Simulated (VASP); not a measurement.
# H24C7SO7 in VASP: a series of runs, part 2 of 3

VASP 6.6.1.

## 3. Single point, PBE+D3(BJ)

Input file INCAR:

```
SYSTEM = H24C7SO7
PREC = Accurate
ENCUT = 520
EDIFF = 1E-6
ISMEAR = -1
SIGMA = 0.05
LREAL = Auto
LASPH = .TRUE.
NELM = 80
ALGO = Normal
ISIF = 2
LWAVE = .FALSE.
LCHARG = .FALSE.
GGA = PE
IVDW = 12
NBANDS = 75
```

Input file KPOINTS:

```
Automatic mesh
0
G
  1 1 1
  0 0 0
```

Input file POSCAR:

```
H24C7SO7
1.0
    8.5748860000      0.0000000000      0.0000000000
    0.0000000000      8.5748860000      0.0000000000
    0.0000000000      0.0000000000      8.5748860000
O C S H
7 7 1 24
Direct
    0.2825926782      1.1047377190      0.3100682621
    0.9335284457      0.6113667284      0.9587999187
    0.8427983766      0.4321690108      0.5209282083
    0.3223366468      0.6693616685      0.9516161498
    0.4541051624      0.4700354034      0.1792676894
    0.7724884039      0.6298509391      0.2442831310
    0.0907883790      0.3718533401      1.0564805176
    0.3259868411      0.9948237213      0.3770778993
    0.9902289080      0.7199512623      0.8518713835
    1.0042349251      0.4418017919      0.5205666874
    0.3725880437      0.8203724224      0.9864737560
    0.4467697880      0.4433528329      0.3487626541
    0.7602783291      0.7873574063      0.2865460835
    0.0432542194      0.2315715917      0.9775640166
    0.4036555122      0.8585420261      0.4750150614
    0.8894462270      0.7441381728      0.7688032237
    1.0217045451      0.5392141656      0.9793716208
    1.0201301802      0.8276494871      0.9179947115
    1.0982769917      0.6987148284      0.7905411221
    1.0576117280      0.5316222280      0.5959146279
    0.8015033669      0.5271440343      0.4724610916
    1.0435474011      0.3364942694      0.5783633742
    1.0604222610      0.4557844851      0.4005301062
    0.4511546859      0.8703672562      0.8975512911
    0.3356779320      0.6139440221      1.0460663850
    0.2740794455      0.9011898234      0.9845961801
    0.4271077190      0.8164540030      1.1045511276
    0.3212520843      0.4524258398      0.3840984008
    0.5660133557      0.4848927438      0.1556872010
    0.4778955662      0.3246340534      0.3738358737
    0.5208115886      0.5201351948      0.4146177570
    0.6936651986      0.7949493439      0.3944892095
    0.8337370316      0.6261890829      0.1500311491
    0.8703555942      0.8415738705      0.3120857817
    0.6900733141      0.8542270999      0.2024749950
   -0.0389392932      0.2665224937      0.8773877577
    0.2051339225      0.3701506935      1.0450984421
    0.1349289075      0.1663812207      0.9227877782
   -0.0194404917      0.1625560970      1.0656118344
```

Potentials or basis: VASP PAW PBE potentials, release 64 (O, C, S, H).

Command:

```console
cat potpaw_PBE.64/O/POTCAR potpaw_PBE.64/C/POTCAR potpaw_PBE.64/S/POTCAR potpaw_PBE.64/H/POTCAR > POTCAR
mpirun -np 1 vasp_gam > vasp.out
```

Run time: 54 s. Hardware: 1 thread of Intel Xeon Platinum 8488C (Sapphire Rapids), shared host; peak memory 0.53 GiB.

It converged, with:

- Free energy: -202.6886 eV
- Pressure: 0.5 GPa
- Largest force: 2.947 eV/Å
- Band gap on the k mesh: 3.44 eV
- Dispersion energy per atom: -0.030 eV

Forces in eV/Å, atoms in the order of the input:
```
O   -0.656  0.524 -0.663
O    0.597 -1.123  0.328
O   -1.154  0.613 -0.052
O   -0.357 -0.026 -1.611
O    0.393  0.086  0.833
O   -0.415 -0.601  0.639
O    1.700 -0.339 -0.386
C    1.287 -1.204  1.310
C   -1.611  2.426 -0.453
C    1.735  0.143 -0.433
C    0.332  0.812  0.473
C   -1.554 -0.217 -1.034
C   -1.126  0.355  0.276
C   -2.352  0.798 -0.689
S   -0.883  0.666 -0.537
H    1.054  0.101  0.407
H   -0.511 -0.358  0.434
H   -0.331  0.231 -0.329
H    0.253 -0.963 -0.301
H   -0.396  0.487 -0.055
H    0.100 -0.380 -0.204
H    0.371 -0.730 -0.236
H   -0.606 -0.347  0.809
H    0.350 -0.423  0.114
H    0.383 -1.306  1.239
H   -0.408  0.297  0.383
H    0.004  0.561 -0.544
H    0.715  0.317 -0.226
H   -0.465  0.115  0.100
H    0.456 -0.761  0.137
H    0.320  0.633  0.228
H   -0.136 -0.137  0.331
H    0.673 -0.236 -1.085
H    0.896  0.432 -0.187
H    0.260  0.221 -0.229
H    0.567 -0.428  1.089
H   -0.347  0.419  0.480
H    0.882 -0.361 -0.005
H   -0.024 -0.298 -0.350
```

Stress tensor (GPa, compression positive):
```
 0.19 -0.18 -0.26
-0.18  2.05  0.15
-0.26  0.15 -0.73
```

Levels at points of the mesh, in eV from the valence-band top:
| k point | band 47 | band 48 | band 49 | band 50 | band 51 | band 52 | band 53 | band 54 |
| --- | --- | --- | --- | --- | --- | --- | --- | --- |
| (0.00, 0.00, 0.00) | -0.68 | -0.38 | -0.16 | 0.00 | 3.44 | 3.59 | 4.33 | 5.29 |

Caveat: the k points lie up to 0.73 Å⁻¹ apart.

## 4. Single point, PBE+D3(BJ)

Input file INCAR:

```
ALGO = Normal ; EDIFF = 1E-6
ENCUT = 520 ; GGA = PE
ISIF = 2 ; ISMEAR = -1
IVDW = 12 ; LASPH = T
LCHARG = F ; LREAL = Auto
LWAVE = F ; NBANDS = 75
NELM = 100 ; PREC = Accurate
SIGMA = 0.05
```

Input file KPOINTS:

```
k-points
0
Gamma
  1 1 1
```

Input file POSCAR:

```
H24C7SO7
1.0
    8.5748860000      0.0000000000      0.0000000000
    0.0000000000      8.5748860000      0.0000000000
    0.0000000000      0.0000000000      8.5748860000
O C S H
7 7 1 24
Direct
    0.2788491882      1.0992449346      0.3062781243
    0.9216682298      0.6151218803      0.9684793477
    0.8393930835      0.4393294558      0.5139776785
    0.3273512907      0.6650350803      0.9573771593
    0.4689974887      0.4748284700      0.1868712890
    0.7657244656      0.6248946050      0.2260204975
    0.1095408149      0.3642847264      1.0575884041
    0.3270947276      0.9965147059      0.3801333336
    0.9717796831      0.7330942942      0.8559414084
    1.0090746396      0.4324955457      0.5154704098
    0.3774977300      0.8243025038      0.9865553898
    0.4411020741      0.4465015628      0.3439579255
    0.7726983193      0.7844302537      0.2813331862
    0.0467761321      0.2307435924      0.9803045778
    0.3948390684      0.8604429260      0.4800880152
    0.8791720380      0.7467038046      0.7752522891
    1.0202701237      0.5590278401      0.9885845713
    0.9991153235      0.8447459243      0.9130267155
    1.0786499086      0.6954144930      0.7951709212
    1.0630811885      0.5347009861      0.5724041113
    0.8182849311      0.4725310634      0.4077138751
    1.0522005774      0.3295437397      0.5824800470
    1.0530285767      0.4293584778      0.3995155154
    0.4550964293      0.8597665322      0.8912188454
    0.3506402301      0.6066786194      1.0551277300
    0.2763302043      0.9069158470      0.9825786605
    0.4377434289      0.8344017635      1.0965043734
    0.3161208207      0.4366588664      0.3613575737
    0.5762875448      0.5121700743      0.1808303924
    0.4940007366      0.3346166934      0.3885416086
    0.4871668265      0.5431209231      0.4189676691
    0.7351584616      0.7898064184      0.4047983845
    0.8174685938      0.6256992804      0.1226022130
    0.8968515733      0.8288973171      0.2766100914
    0.6950529721      0.8610843339      0.2134022540
   -0.0431142758      0.2742427130      0.9070557906
    0.1964807462      0.3219751260      1.1142772044
    0.1319084592      0.1690867960      0.9014813725
   -0.0070205015      0.1493314313      1.0629412449
```

Potentials or basis: VASP PAW PBE potentials, release 64 (O, C, S, H).

Command:

```console
cat potpaw_PBE.64/O/POTCAR potpaw_PBE.64/C/POTCAR potpaw_PBE.64/S/POTCAR potpaw_PBE.64/H/POTCAR > POTCAR
mpirun -np 1 vasp_gam > vasp.out
```

OUTCAR:

```text
EDIFF = 1E-6
   ENCUT = 520
   GGA = PE
   ISIF = 2
   ISMEAR = -1
   IVDW = 12
   LASPH = T
   LREAL = Auto
   NELM = 100
   PREC = Accurate
 IVDW          = 12

 ion  position               nearest neighbor table
   1  0.279  0.099  0.306-   8 1.16
   2  0.922  0.615  0.968-  17 0.99   9 1.46
   3  0.839  0.439  0.514-  21 0.97  10 1.46
   4  0.327  0.665  0.957-  25 1.00  11 1.45
   5  0.469  0.475  0.187-  29 0.98  12 1.39
   6  0.766  0.625  0.226-  33 0.99  13 1.45
   7  0.110  0.364  0.058-  37 0.96  14 1.43
   8  0.327  0.997  0.380-   1 1.16  15 1.56
   9  0.972  0.733  0.856-  16 1.06  18 1.10  19 1.10   2 1.46
  10  0.009  0.432  0.515-  23 1.06  20 1.10  22 1.12   3 1.46
  11  0.377  0.824  0.987-  27 1.08  24 1.10  26 1.12   4 1.45
  12  0.441  0.447  0.344-  28 1.09  31 1.12  30 1.13   5 1.39
  13  0.773  0.784  0.281-  35 1.10  32 1.11  34 1.13   6 1.45
  14  0.047  0.231  0.980-  36 1.06  39 1.10  38 1.13   7 1.43
  15  0.395  0.860  0.480-   8 1.56
  16  0.879  0.747  0.775-   9 1.06
  17  0.020  0.559  0.989-   2 0.99
[... 20 lines left out ...]
  38  0.132  0.169  0.901-  14 1.13
  39  0.993  0.149  0.063-  14 1.10

  LATTYP: Found a simple cubic cell.
 ALAT       =     8.5748860000

  Lattice vectors:

 A1 = (   8.5748860000,   0.0000000000,   0.0000000000)
 A2 = (   0.0000000000,   8.5748860000,   0.0000000000)
 A3 = (   0.0000000000,   0.0000000000,   8.5748860000)

Analysis of symmetry for initial positions (statically):
=====================================================================
 Subroutine PRICEL returns:
 Original cell was already a primitive cell.

 Routine SETGRP: Setting up the symmetry group for a
 simple cubic supercell.

 Subroutine GETGRP returns: Found  1 space group operations
 (whereof  1 operations were pure point group operations)
 out of a pool of 48 trial point group operations.

The static configuration has the point symmetry C_1 .

Analysis of symmetry for dynamics (positions and initial velocities):
=====================================================================
 Subroutine PRICEL returns:
 Original cell was already a primitive cell.

 Routine SETGRP: Setting up the symmetry group for a
 simple cubic supercell.

 Subroutine GETGRP returns: Found  1 space group operations
 (whereof  1 operations were pure point group operations)
 out of a pool of 48 trial point group operations.

The dynamic configuration has the point symmetry C_1 .

 Subroutine INISYM returns: Found  1 space group operations
 (whereof  1 operations are pure point group operations),
 and found     1 'primitive' translations

----------------------------------------------------------------------------------------

                                     Primitive cell

  volume of cell :     630.5000

  direct lattice vectors                    reciprocal lattice vectors
     8.574886000  0.000000000  0.000000000     0.116619626  0.000000000  0.000000000
     0.000000000  8.574886000  0.000000000     0.000000000  0.116619626  0.000000000
     0.000000000  0.000000000  8.574886000     0.000000000  0.000000000  0.116619626

  length of vectors
[... 106 lines left out ...]
 Subroutine IBZKPT returns following result:
 ===========================================

 Found      1 irreducible k-points:

 Following reciprocal coordinates:
            Coordinates               Weight
  0.000000  0.000000  0.000000      1.000000
   k-points           NKPTS =      1   k-points in BZ     NKDIM =      1   number of bands    NBANDS=     75
   number of dos      NEDOS =    301   number of ions     NIONS =     39
   total plane-waves  NPLWV = 262144
   dimension x,y,z NGX =    64 NGY =   64 NGZ =   64
   dimension x,y,z NGXF=   128 NGYF=  128 NGZF=  128
   ions per type =               7   7   1  24
   NGX,Y,Z   is equivalent  to a cutoff of  12.41, 12.41, 12.41 a.u.
   NGXF,Y,Z  is equivalent  to a cutoff of  24.82, 24.82, 24.82 a.u.
 SYSTEM =  unknown system
   PREC   = accura    normal or accurate (medium, high low for compatibility)
[... 18 lines left out ...]
   PSTRESS=    0.0 pullay stress
   NELECT =     100.0000    total number of electrons
   NUPDOWN=      -1.0000    fix difference up-down
   EMIN   =  10.00;   EMAX   =-10.00  energy-range for DOS
   EFERMI =   0.00;   METHOD = LEGACY
   ISMEAR =    -1;   SIGMA  =   0.05  broadening in eV -4-tet -1-fermi 0-gaus
   EFERMI_NEDOS =   21; number of points for ismear=-14 and -15
   IALGO  =     38    algorithm
   IMIX   =      4    mixing-type and parameters
     AMIX     =   0.40;   BMIX     =  1.00
     AMIX_MAG =   1.60;   BMIX_MAG =  1.00
  volume/ion in A,a.u.               =      16.17       109.10
  Fermi-wavevector in a.u.,A,eV,Ry     =   0.886162  1.674603 10.684426  0.785283
  Thomas-Fermi vector in A             =   2.007292
   LORBIT       =      0    0 simple, 1 ext, 2 COOP (PROOUT), +10 PAW based schemes
   GGA     = PE    functional components
   LHFCALC =     F    Hartree Fock is set to
   AEXX    =    0.0000 exact exchange contribution
   IVDW    =    12    specifies the selected vdW correction
   LEPSILON=     F    determine dielectric tensor
   LRPA    =     F    only Hartree local field effects (RPA)
 non-spin polarized calculation
  energy-cutoff  :      520.00
  volume of cell :      630.50
 maximum number of plane-waves:      8536
 NGX is ok and might be reduce to    64
   NGX = 31   NGY = 31   NGZ = 31

 number of electron     100.0000000 magnetization

 number of electron      99.9999976 magnetization

 Free energy of the ion-electron system (eV)
  ---------------------------------------------------
  ext. energy  EPLUGINS =         0.00000000
  ---------------------------------------------------
  free energy    TOTEN  =      -202.21566939 eV

  energy without entropy =     -202.21566938  energy(sigma->0) =     -202.21566939

 E-fermi :  -2.2631     XC(G=0):  -5.3505

 val. band max:       -3.4770411157   @ k =   0.0000   0.0000   0.0000
 cond. band min:       0.2188908387   @ k =   0.0000   0.0000   0.0000
 fundamental gap:      3.6959319544
 Fermi energy:        -2.2631001938

 k-point     1 :       0.0000    0.0000    0.0000
  band No.  band energies     occupation
      1     -26.5400      2.00000
      2     -23.5434      2.00000
      3     -23.4519      2.00000
      4     -23.1721      2.00000
      5     -22.7161      2.00000
      6     -22.4151      2.00000
[... 54 lines left out ...]
     61       3.2731      0.00000
     62       3.5394      0.00000
 [bands above 62 left out]

------------------------ aborting loop because EDIFF is reached ----------------------------------------

 Edisp (eV)   -1.17743

 E8    (eV) :    -0.2702

  FORCE on cell =-STRESS in cart. coord.  units (eV):
  Direction    XX          YY          ZZ          XY          YZ          ZX
  --------------------------------------------------------------------------------------
  -------------------------------------------------------------------------------------
  Total      -0.74737    -3.07227     3.59012    -0.76547    -1.11603     0.99167
  in kB      -1.89917    -7.80701     9.12292    -1.94516    -2.83597     2.51996
  external pressure =       -0.19 kB  Pullay stress =        0.00 kB

 VOLUME and BASIS-vectors are now :
 -----------------------------------------------------------------------------
  energy-cutoff  :      520.00
  volume of cell :      630.50
      direct lattice vectors                 reciprocal lattice vectors
     8.574886000  0.000000000  0.000000000     0.116619626  0.000000000  0.000000000
     0.000000000  8.574886000  0.000000000     0.000000000  0.116619626  0.000000000
     0.000000000  0.000000000  8.574886000     0.000000000  0.000000000  0.116619626

 POSITION                                       TOTAL-FORCE (eV/Angst)
 -----------------------------------------------------------------------------------
      2.39110      0.85101      2.62630        -0.639089      1.135184     -0.930054
      7.90320      5.27460      8.30460         1.275704      0.331798     -0.783847
      7.19770      3.76720      4.40730         1.048180     -0.167896      0.111482
      2.80700      5.70260      8.20940         0.138447      0.520441      0.867500
      4.02160      4.07160      1.60240        -0.092997      0.004236     -1.026699
      6.56600      5.35840      1.93810        -0.478164      0.432035      0.754482
[... 31 lines left out ...]
      1.13110      1.44990      7.73010        -0.227678      0.315708      0.623481
      8.51469      1.28050      0.53971         0.117410     -0.237073      0.125280
 -----------------------------------------------------------------------------------
    total drift:                                0.008234     -0.040889     -0.005041

  FREE ENERGIE OF THE ION-ELECTRON SYSTEM (eV)
  ---------------------------------------------------
  free  energy   TOTEN  =      -203.3931034086 eV

  energy  without entropy=     -203.3931034085  energy(sigma->0) =     -203.39310341
```

Run time: 57 s. Hardware: 1 thread of Intel Xeon Platinum 8488C (Sapphire Rapids), shared host; peak memory 0.53 GiB.

What came out:

```yaml
Free_energy: -203.3931 eV
Pressure: 0.0 GPa
Largest_force: 1.872 eV/Å
Band_gap_on_the_k_mesh: 3.70 eV
Dispersion_energy_per_atom: -0.030 eV
```

Forces on the atoms (eV/Å):
```
O   -0.639  1.135 -0.930
O    1.276  0.332 -0.784
O    1.048 -0.168  0.111
O    0.138  0.520  0.868
O   -0.093  0.004 -1.027
O   -0.478  0.432  0.754
O    0.017 -0.321 -0.137
C    0.658 -1.177  0.962
C    0.553 -0.280  0.776
C   -0.409 -0.114  1.444
C   -0.895 -0.345 -1.049
C    0.417 -0.357  1.790
C    0.671 -0.128  0.243
C    0.401 -0.415 -0.350
S   -0.144  0.063  0.014
H   -0.928  0.272 -0.891
H   -0.437 -0.326  0.474
H   -0.123  0.029  0.125
H   -0.201 -0.081  0.116
H   -0.261  0.126  0.056
H   -0.463  0.316 -0.263
H   -0.396  0.214 -0.338
H    0.439 -0.246 -1.159
H    0.209  0.041 -0.003
H    0.052 -0.024 -0.638
H    0.301 -0.374  0.212
H    0.289  0.094  0.553
H   -0.432  0.073  0.141
H    0.476  0.340 -0.204
H   -0.116  0.553 -0.338
H   -0.265 -0.411 -0.195
H    0.071 -0.226 -0.321
H    0.352 -0.119 -0.351
H   -0.813 -0.211 -0.078
H    0.112  0.017 -0.056
H   -0.987  0.363 -0.772
H    0.712  0.321  0.494
H   -0.228  0.316  0.623
H    0.117 -0.237  0.125
```

Caveat: the k points lie up to 0.73 Å⁻¹ apart.

(Part 2 of 3 ends here.)
